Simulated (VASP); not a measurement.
A run of VASP 6.6.1 is set up as follows.

Contents of POSCAR:

```
Cr
1.0
   -1.4149597590      1.4149597590      1.4149597590
    1.4149597590     -1.4149597590      1.4149597590
    1.4149597590      1.4149597590     -1.4149597590
Cr
1
Direct
    0.0000000000      0.0000000000      0.0000000000
```

Contents of INCAR.step1:

```
SYSTEM = Cr
PREC     = Accurate       ! precision mode
ENCUT    = 550            ! plane-wave cutoff, eV
ISMEAR   = -1             ! smearing method
SIGMA    = 0.1            ! smearing width, eV
LREAL    = .FALSE.        ! projectors in reciprocal space
LASPH    = .TRUE.         ! aspherical terms in the spheres
NELM     = 120            ! most SCF steps
NBANDS   = 12             ! bands
GGA      = PE             ! functional
ALGO     = Normal         ! electronic algorithm
EDIFF    = 1E-5           ! SCF threshold, eV
LWAVE    = .TRUE.         ! write WAVECAR
LCHARG   = .FALSE.        ! write CHGCAR
GGA_COMPAT= .FALSE.
```

The input INCAR.step2:

```
SYSTEM = Cr
PREC     = Accurate       ! precision mode
ENCUT    = 550            ! plane-wave cutoff, eV
EDIFF    = 1E-6           ! SCF threshold, eV
ISMEAR   = -1             ! smearing method
SIGMA    = 0.1            ! smearing width, eV
LREAL    = .FALSE.        ! projectors in reciprocal space
LASPH    = .TRUE.         ! aspherical terms in the spheres
NELM     = 120            ! most SCF steps
ALGO     = Normal         ! electronic algorithm
ISIF     = 2              ! what is computed and relaxed
LWAVE    = .FALSE.        ! write WAVECAR
LCHARG   = .FALSE.        ! write CHGCAR
METAGGA  = R2SCAN         ! meta-GGA
LMIXTAU  = .TRUE.       
NBANDS   = 12             ! bands
ISTART   = 1            
GGA_COMPAT= .FALSE.
```

KPOINTS

```
Automatic mesh
0
G
  12 12 12
  0 0 0
```

Potentials or basis: VASP PAW PBE potentials, release 64 (Cr_pv).

Launch:

```console
$ cat potpaw_PBE.64/Cr_pv/POTCAR > POTCAR
$ cp INCAR.step1 INCAR
$ mpirun -np 1 vasp_std > vasp.out
$ cp INCAR.step2 INCAR
$ mpirun -np 1 vasp_std > vasp.out
```

Task: Estimate the band gap on the k mesh.

Result: Zero (bands 6 and 7 overlap by 3.55 eV).

Task: Estimate the pressure.

Result: 0.2 GPa.

Caveat: the PAW data sets were made with another functional, which shifts forces and pressure a little; the run has no spin polarisation. Spin polarisation is off, so any magnetic state and its effect on volume and gap are missing.

Timing: the r2SCAN single point behind this took 95 s on one MPI rank of Intel Xeon 8259CL. The host was shared, so the time is rough.
